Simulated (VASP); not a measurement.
# B17N15 (a cell with a defect) in VASP: a series of runs

B17N15 (a cell with a defect) is run at these levels: PBE; tasks: relaxation of the atoms.

Everything below comes from runs of VASP 6.6.1. Logs are shortened: lines on timing, memory, paths and dates and some standing lists are left out, and cuts for length are marked.

## Step 1: The cell of the first run

The cell holds a defect, 32 atoms: a = 6.277 Å, b = 6.277 Å, c = 6.277 Å, α = 109.47°, β = 109.47°, γ = 109.47°.

## Step 2: Relaxation of the atoms, PBE

The input, INCAR:

```
SYSTEM = B17N15
  ALGO = Normal
  EDIFF = 1E-7
  EDIFFG = -0.03
  ENCUT = 520
  GGA = PE
  GGA_COMPAT = .False.
  IBRION = 2
  ISIF = 2
  ISMEAR = -1
  LASPH = .True.
  LCHARG = .False.
  LREAL = Auto
  LWAVE = .False.
  NELECT = 127.0
  NELM = 120
  NELMIN = 4
  NSW = 100
  PREC = Accurate
  SIGMA = 0.01
```

The input, KPOINTS:

```
Automatic mesh
0
Gamma
  1 1 1
  0.25 0.25 0.25
```

The input, POSCAR:

```
B17N15
1.0
   -3.6241103800      3.6241103800     -3.6241103800
    3.6241103800      3.6241103800      3.6241103800
    3.6241103800     -3.6241103800     -3.6241103800
B N
17 15
Direct
    0.0000000000      0.0000000000      0.0000000000
    0.0000000000      0.2500000000      0.7500000000
    0.0000000000      0.5000000000      0.5000000000
    0.0000000000      0.7500000000      0.2500000000
    0.2500000000      0.0000000000      0.7500000000
    0.2500000000      0.2500000000      0.5000000000
    0.2500000000      0.5000000000      0.2500000000
    0.2500000000      0.7500000000      0.0000000000
    0.5000000000      0.0000000000      0.5000000000
    0.5000000000      0.2500000000      0.2500000000
    0.5000000000      0.5000000000      0.0000000000
    0.5000000000      0.7500000000      0.7500000000
    0.7500000000      0.0000000000      0.2500000000
    0.7500000000      0.2500000000      0.0000000000
    0.7500000000      0.5000000000      0.7500000000
    0.7500000000      0.7500000000      0.5000000000
    0.5000000000      0.2500000000      0.5000000000
    0.0000000000      0.0000000000      0.2500000000
    0.0000000000      0.2500000000      0.0000000000
    0.0000000000      0.5000000000      0.7500000000
    0.0000000000      0.7500000000      0.5000000000
    0.2500000000      0.0000000000      0.0000000000
    0.2500000000      0.2500000000      0.7500000000
    0.2500000000      0.5000000000      0.5000000000
    0.2500000000      0.7500000000      0.2500000000
    0.5000000000      0.0000000000      0.7500000000
    0.5000000000      0.5000000000      0.2500000000
    0.5000000000      0.7500000000      0.0000000000
    0.7500000000      0.0000000000      0.5000000000
    0.7500000000      0.2500000000      0.2500000000
    0.7500000000      0.5000000000      0.0000000000
    0.7500000000      0.7500000000      0.7500000000
```

Potentials or basis: VASP PAW PBE potentials, release 64 (B, N).

Launch:

```
cat potpaw_PBE.64/B/POTCAR potpaw_PBE.64/N/POTCAR > POTCAR
mpirun -np 1 vasp_std > vasp.out
```

OUTCAR:

```text
SYSTEM = B17N15
   EDIFF = 1E-7
   EDIFFG = -0.03
   ENCUT = 520
   GGA = PE
   IBRION = 2
   ISIF = 2
   ISMEAR = -1
   LASPH = .True.
   LREAL = Auto
   NELECT = 127.0
   NELM = 120
   NELMIN = 4
   NSW = 100
   PREC = Accurate

 ion  position               nearest neighbor table
   1  0.000  0.000  0.000-  18 1.57  19 1.57  22 1.57  32 1.57
   2  0.000  0.250  0.750-  19 1.57  20 1.57  23 1.57  29 1.57
   3  0.000  0.500  0.500-  20 1.57  21 1.57  24 1.57  30 1.57
   4  0.000  0.750  0.250-  18 1.57  21 1.57  25 1.57  31 1.57
   5  0.250  0.000  0.750-  21 1.57  22 1.57  23 1.57  26 1.57
   6  0.250  0.250  0.500-  17 1.57  18 1.57  23 1.57  24 1.57
[... 24 lines left out ...]
  31  0.750  0.500  0.000-   4 1.57  11 1.57  14 1.57  15 1.57
  32  0.750  0.750  0.750-   1 1.57  12 1.57  15 1.57  16 1.57

  LATTYP: Found a body centered cubic cell.
 ALAT       =     7.2482207600

  Lattice vectors:

 A1 = (  -3.6241103800,   3.6241103800,  -3.6241103800)
 A2 = (   3.6241103800,   3.6241103800,   3.6241103800)
 A3 = (   3.6241103800,  -3.6241103800,  -3.6241103800)

Analysis of symmetry for initial positions (statically):
=====================================================================
 Subroutine PRICEL returns:
 Original cell was already a primitive cell.

 Routine SETGRP: Setting up the symmetry group for a
 body centered cubic supercell.

 Subroutine GETGRP returns: Found 24 space group operations
 (whereof  2 operations were pure point group operations)
 out of a pool of 48 trial point group operations.

The static configuration has the point symmetry C_1h.
 The point group associated with its full space group is T_d .

Analysis of symmetry for dynamics (positions and initial velocities):
=====================================================================
 Subroutine PRICEL returns:
 Original cell was already a primitive cell.

 Routine SETGRP: Setting up the symmetry group for a
 body centered cubic supercell.

 Subroutine GETGRP returns: Found 24 space group operations
 (whereof  2 operations were pure point group operations)
 out of a pool of 48 trial point group operations.

The dynamic configuration has the point symmetry C_1h.
 The point group associated with its full space group is T_d .

[... 135 lines left out ...]
   LREAL  =      T    real-space projection
   EDIFFG = -.3E-01   stopping-criterion for IOM
   NSW    =    100    number of steps for IOM
   IBRION =      2    ionic relax: 0-MD 1-quasi-New 2-CG
   NFREE  =      1    steps in history (QN), initial steepest desc. (CG)
   ISIF   =      2    stress and relaxation
   ISYM   =      2    0-nonsym 1-usesym 2-fastsym
   POTIM  = 0.5000    time-step for ionic-motion
   TEBEG  =    0.0;   TEEND  =   0.0 temperature during run
   PSTRESS=    0.0 pullay stress
   NELECT =     127.0000    total number of electrons
   NUPDOWN=      -1.0000    fix difference up-down
   EMIN   =  10.00;   EMAX   =-10.00  energy-range for DOS
   EFERMI =   0.00;   METHOD = LEGACY
   ISMEAR =    -1;   SIGMA  =   0.01  broadening in eV -4-tet -1-fermi 0-gaus
   EFERMI_NEDOS =   21; number of points for ismear=-14 and -15
   IALGO  =     38    algorithm
   IMIX   =      4    mixing-type and parameters
     AMIX     =   0.40;   BMIX     =  1.00
     AMIX_MAG =   1.60;   BMIX_MAG =  1.00
  volume/ion in A,a.u.               =       5.95        40.15
  Fermi-wavevector in a.u.,A,eV,Ry     =   1.430391  2.703046 27.837756  2.046017
  Thomas-Fermi vector in A             =   2.550241
   LORBIT       =      0    0 simple, 1 ext, 2 COOP (PROOUT), +10 PAW based schemes
   GGA     = PE    functional components
   LHFCALC =     F    Hartree Fock is set to
   AEXX    =    0.0000 exact exchange contribution
   IVDW    =     0    specifies the selected vdW correction
   LEPSILON=     F    determine dielectric tensor
   LRPA    =     F    only Hartree local field effects (RPA)
 conjugate gradient relaxation of ions
 non-spin polarized calculation
  energy-cutoff  :      520.00
  volume of cell :      190.40
 maximum number of plane-waves:      5072
 NGX is ok and might be reduce to    48

--------------------------------------- Ionic step        1  -------------------------------------------

 number of electron     127.0000037 magnetization

 Free energy of the ion-electron system (eV)
  ---------------------------------------------------
  ext. energy  EPLUGINS =         0.00000000
  ---------------------------------------------------
  free energy    TOTEN  =      -259.73298688 eV

  energy without entropy =     -259.70595321  energy(sigma->0) =     -259.71947005

------------------------ aborting loop because EDIFF is reached ----------------------------------------

  FORCE on cell =-STRESS in cart. coord.  units (eV):
  Direction    XX          YY          ZZ          XY          YZ          ZX
  --------------------------------------------------------------------------------------
  -------------------------------------------------------------------------------------
  Total       23.4581961     23.4581961     23.4581961     -0.0000000     -0.0000000      0.0000000
  in kB      197.3971846    197.3971846    197.3971846     -0.0000000     -0.0000000      0.0000000
  external PRESSURE =     197.3971846 kB  Pullay stress =       0.0000000 kB
[... 317 lines left out ...]
--------------------------------------- Ionic step        6  -------------------------------------------

 number of electron     127.0000002 magnetization

 Free energy of the ion-electron system (eV)
  ---------------------------------------------------
  ext. energy  EPLUGINS =         0.00000000
  ---------------------------------------------------
  free energy    TOTEN  =      -260.10873260 eV

  energy without entropy =     -260.08169892  energy(sigma->0) =     -260.09521576

 E-fermi :   8.5264     XC(G=0): -12.8124

 val. band max:        8.5103046165   @ k =   0.2500   0.2500   0.2500
 cond. band min:      14.6116565252   @ k =   0.2500   0.2500   0.2500
 fundamental gap:      6.1013519087
 Fermi energy:         8.5263989537

 k-point     1 :       0.2500    0.2500    0.2500
  band No.  band energies     occupation
      1     -11.6659      2.00000
      2     -11.6659      2.00000
      3     -11.6659      2.00000
      4     -10.9133      2.00000
      5      -8.5390      2.00000
      6      -8.5390      2.00000
[... 67 lines left out ...]
     74      15.0459      0.00000
     75      15.0459      0.00000
 [bands above 75 left out]

------------------------ aborting loop because EDIFF is reached ----------------------------------------

  FORCE on cell =-STRESS in cart. coord.  units (eV):
  Direction    XX          YY          ZZ          XY          YZ          ZX
  --------------------------------------------------------------------------------------
  -------------------------------------------------------------------------------------
  Total       23.2484280     23.2484280     23.2484280      0.0000000      0.0000000     -0.0000000
  in kB      195.6320176    195.6320176    195.6320176      0.0000000      0.0000000     -0.0000000
  external PRESSURE =     195.6320176 kB  Pullay stress =       0.0000000 kB
[... 47 lines left out ...]
  FREE ENERGIE OF THE ION-ELECTRON SYSTEM (eV)
  ---------------------------------------------------
  free  energy   TOTEN  =      -260.1087325951 eV

  energy  without entropy=     -260.0816989225  energy(sigma->0) =     -260.09521576

 reached required accuracy - stopping structural energy minimisation
```

OSZICAR:

```text
N       E                     dE             d eps       ncg     rms          rms(c)
DAV:   1     0.569945823115E+03    0.56995E+03   -0.68065E+04   160   0.155E+03
DAV:   2    -0.241458066449E+03   -0.81140E+03   -0.78229E+03   208   0.344E+02
DAV:   3    -0.277245680678E+03   -0.35788E+02   -0.35562E+02   192   0.752E+01
[... 60 lines left out ...]
DAV:   2    -0.260108793133E+03   -0.20617E-03   -0.32249E-03   176   0.219E-01    0.490E-02
DAV:   3    -0.260108739016E+03    0.54117E-04   -0.90155E-05   184   0.443E-02    0.228E-02
DAV:   4    -0.260108731765E+03    0.72512E-05   -0.51655E-05   184   0.285E-02    0.487E-03
DAV:   5    -0.260108732503E+03   -0.73841E-06   -0.86227E-06   184   0.113E-02    0.364E-03
DAV:   6    -0.260108732595E+03   -0.92070E-07   -0.28388E-07   144   0.243E-03
   6 F= -.26010873E+03 E0= -.26009522E+03  d E =-.329259E-03
```

CONTCAR:

```text
B17N15
   1.00000000000000
    -3.6241103799999999    3.6241103799999999   -3.6241103799999999
     3.6241103799999999    3.6241103799999999    3.6241103799999999
     3.6241103799999999   -3.6241103799999999   -3.6241103799999999
  B               N
    17    15
Direct
     0.0007124398343318    0.0012618070159145    0.0007124398343318
     0.9992875601656681    0.2500000000000000    0.7505493671815828
     0.9992875601656681    0.5005493671815827    0.5000000000000000
     0.0007124398343318    0.7507124398343319    0.2512618070159144
     0.2494506328184173    0.9994506328184173    0.7487381929840854
     0.2407771900865273    0.2500000000000000    0.5000000000000000
[... 24 lines left out ...]
     0.7532701655696096    0.5032701655696096    0.0061412945720221
     0.7532701655696096    0.7561412945720221    0.7532701655696096

  0.00000000E+00  0.00000000E+00  0.00000000E+00
  0.00000000E+00  0.00000000E+00  0.00000000E+00
  0.00000000E+00  0.00000000E+00  0.00000000E+00
  0.00000000E+00  0.00000000E+00  0.00000000E+00
  0.00000000E+00  0.00000000E+00  0.00000000E+00
  0.00000000E+00  0.00000000E+00  0.00000000E+00
[... 24 lines left out ...]
  0.00000000E+00  0.00000000E+00  0.00000000E+00
  0.00000000E+00  0.00000000E+00  0.00000000E+00
```

It took 4.8 min on 1 thread of Intel Xeon 8481C, shared host; peak memory 0.32 GiB.

Results:

```yaml
Free_energy: -260.1087 eV
Energy_gained_by_relaxing: 11.7 meV/atom
Ionic_steps: 6
Largest_force_after_relaxing: 0.029 eV/Å
```

Forces on the atoms (eV/Å):
```
B    0.010  0.010 -0.016
B    0.010 -0.010  0.016
B    0.010 -0.016  0.010
B    0.010  0.016 -0.010
B   -0.010  0.016  0.010
B    0.011 -0.011  0.011
B   -0.010 -0.010 -0.016
B    0.016  0.010 -0.010
B   -0.011 -0.011 -0.011
B   -0.011  0.011  0.011
B   -0.016  0.010  0.010
B   -0.016 -0.010 -0.010
B    0.016 -0.010  0.010
B   -0.010  0.010  0.016
B    0.011  0.011 -0.011
B   -0.010 -0.016 -0.010
B    0.000  0.000  0.000
N   -0.020  0.015 -0.015
N    0.000  0.000  0.000
N   -0.020 -0.015  0.015
N    0.000  0.000  0.000
N    0.015 -0.020 -0.015
N   -0.015  0.015 -0.020
N   -0.015  0.020 -0.015
N    0.015  0.015  0.020
N    0.020  0.015  0.015
N    0.020 -0.015 -0.015
N    0.000  0.000  0.000
N    0.015  0.020  0.015
N    0.015 -0.015 -0.020
N   -0.015 -0.020  0.015
N   -0.015 -0.015  0.020
```

The path:
| step | energy change (eV) | largest force (eV/Å) | pressure (GPa) |
| --- | --- | --- | --- |
| 1 | 0.0000 | 1.7220 | 19.74 |
| 2 | -0.2116 | 0.7998 | 19.74 |
| 3 | -0.3489 | 0.4231 | 19.55 |
| 4 | -0.3545 | 0.3910 | 19.57 |
| 5 | -0.3754 | 0.0487 | 19.55 |
| 6 | -0.3757 | 0.0291 | 19.56 |

Final structure:
```cif
data_structure
_symmetry_space_group_name_H-M 'P 1'
_symmetry_Int_Tables_number 1
_cell_length_a 6.2771
_cell_length_b 6.2771
_cell_length_c 6.2771
_cell_angle_alpha 109.471
_cell_angle_beta 109.471
_cell_angle_gamma 109.471
_cell_volume 190.40
loop_
_atom_site_label
_atom_site_type_symbol
_atom_site_fract_x
_atom_site_fract_y
_atom_site_fract_z
_atom_site_occupancy
B1 B 0.00071 0.00126 0.00071 1
B2 B 0.99929 0.25000 0.75055 1
B3 B 0.99929 0.50055 0.50000 1
B4 B 0.00071 0.75071 0.25126 1
B5 B 0.24945 0.99945 0.74874 1
B6 B 0.24078 0.25000 0.50000 1
B7 B 0.24945 0.49874 0.24945 1
B8 B 0.25126 0.75071 0.00071 1
B9 B 0.50000 0.99078 0.50000 1
B10 B 0.50000 0.25000 0.24078 1
B11 B 0.50000 0.50055 0.99929 1
B12 B 0.50000 0.74929 0.75055 1
B13 B 0.74874 0.99945 0.24945 1
B14 B 0.75055 0.25000 0.99929 1
B15 B 0.75922 0.50922 0.75922 1
B16 B 0.75055 0.74929 0.50000 1
B17 B 0.50000 0.25000 0.50000 1
N1 N 0.99386 0.99713 0.24713 1
N2 N 0.00000 0.25000 0.00000 1
N3 N 0.00614 0.50327 0.75327 1
N4 N 0.00000 0.75000 0.50000 1
N5 N 0.24713 0.99713 0.99386 1
N6 N 0.24673 0.25000 0.75287 1
N7 N 0.24673 0.50287 0.50000 1
N8 N 0.24713 0.74386 0.24713 1
N9 N 0.50000 0.99673 0.75287 1
N10 N 0.50000 0.50287 0.24673 1
N11 N 0.50000 0.75000 0.00000 1
N12 N 0.75287 0.99673 0.50000 1
N13 N 0.75287 0.25000 0.24673 1
N14 N 0.75327 0.50327 0.00614 1
N15 N 0.75327 0.75614 0.75327 1
```

Caveat: the k points lie up to 1.23 Å⁻¹ apart, too coarse for converged energies and pressures of a metal; the cell carries a net charge on a neutralising background, which shifts energy and pressure; the cell is charged against a uniform background, so pressure and absolute levels hang on convention; an odd number of electrons without spin polarisation forces a metal; a magnetic or distorted state may lie lower.

## Step 3: Relaxation of the atoms, PBE

The input, INCAR:

```
ALGO     = Normal         # electronic algorithm
EDIFF    = 1E-7           # SCF threshold, eV
EDIFFG   = -0.03          # ionic threshold
ENCUT    = 520            # plane-wave cutoff, eV
GGA      = PE             # functional
GGA_COMPAT= F            
IBRION   = 2              # ionic algorithm
ISIF     = 2              # what is computed and relaxed
ISMEAR   = -1             # smearing method
LASPH    = T              # aspherical terms in the spheres
LCHARG   = F              # write CHGCAR
LREAL    = Auto         
LWAVE    = F              # write WAVECAR
NELECT   = 125.0        
NELM     = 120            # most SCF steps
NELMIN   = 4            
NSW      = 100            # ionic steps
PREC     = Accurate       # precision mode
SIGMA    = 0.01           # smearing width, eV
```

KPOINTS is that of step 2.

POSCAR is that of step 2.

Potentials or basis: VASP PAW PBE potentials, release 64 (B, N).

Launch:

```
cat potpaw_PBE.64/B/POTCAR potpaw_PBE.64/N/POTCAR > POTCAR
mpirun -np 1 vasp_std > vasp.out
```

Run time: 4.8 min. Hardware: 1 thread of Intel Xeon 8481C, shared host; peak memory 0.33 GiB.

The run converged. Its results:

* Free energy: -276.7176 eV
* Energy gained by relaxing: 39.8 meV/atom
* Ionic steps: 6
* Largest force after relaxing: 0.029 eV/Å

Forces on the atoms (eV/Å):
```
B   -0.017 -0.017 -0.011
B   -0.017  0.017  0.011
B   -0.017 -0.011 -0.017
B   -0.017  0.011  0.017
B    0.017  0.011 -0.017
B   -0.015  0.015 -0.015
B    0.017  0.017 -0.011
B    0.011 -0.017  0.017
B    0.015  0.015  0.015
B    0.015 -0.015 -0.015
B   -0.011 -0.017 -0.017
B   -0.011  0.017  0.017
B    0.011  0.017 -0.017
B    0.017 -0.017  0.011
B   -0.015 -0.015  0.015
B    0.017 -0.011  0.017
B    0.000  0.000  0.000
N    0.027 -0.006  0.006
N    0.000  0.000  0.000
N    0.027  0.006 -0.006
N    0.000  0.000  0.000
N   -0.006  0.027  0.006
N    0.006 -0.006  0.027
N    0.006 -0.027  0.006
N   -0.006 -0.006 -0.027
N   -0.027 -0.006 -0.006
N   -0.027  0.006  0.006
N    0.000  0.000  0.000
N   -0.006 -0.027 -0.006
N   -0.006  0.006  0.027
N    0.006  0.027 -0.006
N    0.006  0.006 -0.027
```

The path:
| step | energy change (eV) | largest force (eV/Å) | pressure (GPa) |
| --- | --- | --- | --- |
| 1 | 0.0000 | 4.5404 | -0.58 |
| 2 | -0.5490 | 2.6890 | -0.36 |
| 3 | -1.1597 | 0.6990 | -0.98 |
| 4 | -1.2464 | 0.3649 | -0.72 |
| 5 | -1.2706 | 0.0875 | -0.88 |
| 6 | -1.2729 | 0.0287 | -0.86 |

Final structure:
```yaml
crystal:
  lattice:
    - [-3.62411, 3.62411, -3.62411]
    - [3.62411, 3.62411, 3.62411]
    - [3.62411, -3.62411, -3.62411]
  atoms:
    - { symbol: B, position: [0.00227, 0.00346, 0.00227] }
    - { symbol: B, position: [0.99773, 0.25000, 0.75119] }
    - { symbol: B, position: [0.99773, 0.50119, 0.50000] }
    - { symbol: B, position: [0.00227, 0.75227, 0.25346] }
    - { symbol: B, position: [0.24881, 0.99881, 0.74654] }
    - { symbol: B, position: [0.22724, 0.25000, 0.50000] }
    - { symbol: B, position: [0.24881, 0.49654, 0.24881] }
    - { symbol: B, position: [0.25346, 0.75227, 0.00227] }
    - { symbol: B, position: [0.50000, 0.97724, 0.50000] }
    - { symbol: B, position: [0.50000, 0.25000, 0.22724] }
    - { symbol: B, position: [0.50000, 0.50119, 0.99773] }
    - { symbol: B, position: [0.50000, 0.74773, 0.75119] }
    - { symbol: B, position: [0.74654, 0.99881, 0.24881] }
    - { symbol: B, position: [0.75119, 0.25000, 0.99773] }
    - { symbol: B, position: [0.77276, 0.52276, 0.77276] }
    - { symbol: B, position: [0.75119, 0.74773, 0.50000] }
    - { symbol: B, position: [0.50000, 0.25000, 0.50000] }
    - { symbol: N, position: [0.99660, 0.99799, 0.24799] }
    - { symbol: N, position: [0.00000, 0.25000, 0.00000] }
    - { symbol: N, position: [0.00340, 0.50140, 0.75140] }
    - { symbol: N, position: [0.00000, 0.75000, 0.50000] }
    - { symbol: N, position: [0.24799, 0.99799, 0.99660] }
    - { symbol: N, position: [0.24860, 0.25000, 0.75201] }
    - { symbol: N, position: [0.24860, 0.50201, 0.50000] }
    - { symbol: N, position: [0.24799, 0.74660, 0.24799] }
    - { symbol: N, position: [0.50000, 0.99860, 0.75201] }
    - { symbol: N, position: [0.50000, 0.50201, 0.24860] }
    - { symbol: N, position: [0.50000, 0.75000, 0.00000] }
    - { symbol: N, position: [0.75201, 0.99860, 0.50000] }
    - { symbol: N, position: [0.75201, 0.25000, 0.24860] }
    - { symbol: N, position: [0.75140, 0.50140, 0.00340] }
    - { symbol: N, position: [0.75140, 0.75340, 0.75140] }
```

Levels at points of the mesh, in eV from the Fermi level:
```
           k point  band 59  band 60  band 61  band 62  band 63  band 64
(0.25, 0.25, 0.25)    -2.15    -2.15    -2.15     0.00     0.00     0.00
```

Caveat: the k points lie up to 1.23 Å⁻¹ apart, too coarse for converged energies and pressures of a metal; the cell carries a net charge on a neutralising background, which shifts energy and pressure; the cell is charged against a uniform background, so pressure and absolute levels hang on convention; an odd number of electrons without spin polarisation forces a metal; a magnetic or distorted state may lie lower.
